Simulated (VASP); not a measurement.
Runs of VASP 6.6.1 on BN. Symmetry: Fm-3m, No. 225, cubic system. Conventional cell: a = 3.492 Å, b = 3.492 Å, c = 3.492 Å, α = 90.00°, β = 90.00°, γ = 90.00°. Within 2.3 Å of B (site symmetry m-3m) lie 6 N at 1.75 Å. N (site symmetry m-3m) has 6 B at 1.75 Å within 2.3 Å. 

```csv
task,level,potentials or basis,k mesh,cutoff (eV),GW scheme,GW iterations,cutoff of the response function,frequency points,empty bands,gap on the mesh (eV),pressure (GPa)
single point,PBE,"VASP PAW PBE potentials, release 64 (B, N)",10 × 10 × 10,600,-,-,-,-,-,1.34,3.6
single point,PBE,"VASP PAW PBE potentials, release 64 (B, N)",12 × 12 × 12,600,-,-,-,-,-,1.20,3.6
single point,PBEsol,"VASP PAW PBE potentials, release 64 (B, N)",6 × 6 × 6,600,-,-,-,-,-,1.21,(a)
single point,PBE,"VASP PAW PBE potentials, release 64 (B, N)",8 × 8 × 8,600,-,-,-,-,-,1.33,3.6
single point,r2SCAN,"VASP PAW PBE potentials, release 64 (B, N)",4 × 4 × 4,660,-,-,-,-,-,2.00,0.4
single point,r2SCAN,"VASP PAW PBE potentials, release 64 (B, N)",6 × 6 × 6,660,-,-,-,-,-,(b),0.4
```

Alike in all rows: no spin polarisation; cell a = 2.469 Å, angles 60.0°, 2 atoms; smearing gaussian 0.01 eV.

Task: Estimate the missing entries.

Result: (a) -3.2; (b) 1.32.

Caveats: some runs use coarse meshes; the PAW data sets were made with another functional, which shifts forces and pressure a little (some runs).

A k mesh can miss the band edges.

Wall time of the runs with 2 atoms in the input: PBEsol single point, 2.1 s; PBE single point (3 runs), 2.6 to 5 s each; r2SCAN single point (2 runs), 7.1 to 9 s each. They ran on one MPI rank of Intel Xeon 6975P-C (Granite Rapids). Launch command: `mpirun -np 1 vasp_std > vasp.out`. The times give a sense of scale, and aren't a controlled comparison. The hosts were shared with other jobs.
